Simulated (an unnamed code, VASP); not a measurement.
InP in VASP and in the unnamed code

```
CELL_PARAMETERS angstrom
0.00000 2.84682 3.02499
3.02499 0.00000 3.02499
3.02499 2.84682 0.00000
ATOMIC_POSITIONS crystal
In 0.00000 0.00000 0.00000
P 0.75000 0.75000 0.75000
```

Alike in both runs: task single point; functional LDA; k mesh 12 × 12 × 12; occupations gaussian, width 0.05 eV; no spin polarisation.

|  | VASP | unnamed code |
| --- | --- | --- |
| version | VASP 6.6.1 | unnamed code |
| potentials or method | VASP PAW LDA potentials, release 64 (In_d, P), cutoff 520 eV | scalar-relativistic, plane waves, PAW |
| valence electrons in the cell | 18 | 18 |

```tsv
	VASP	unnamed code	unnamed code less VASP
gap on the k mesh at the Fermi level (eV)	0.14	0.11	-0.032
least direct gap on the mesh (eV)	0.14	0.11	-0.032
pressure (GPa)	-3.3	-3.4	-0.01
traceless stress, the component that is largest in VASP (GPa)	1.63	1.64	+0.001
```

LDA's correlation is that of Perdew and Zunger in VASP and of Perdew and Wang (1992) in the unnamed code.

Time and hardware:

- unnamed code: 6.5 s of wall time on 1 thread of an Intel Xeon 6975P-C (Granite Rapids), started by `dft run input.yaml --threads 1 --pin off --max-ram 2048MiB --backend cpu --events-out ev --progress --plain --runs-dir out`.

Each run was timed once on a shared host, so it is rough. A time includes anything else that the run computed. The unnamed code was a development build. These times show the scale of the cost.
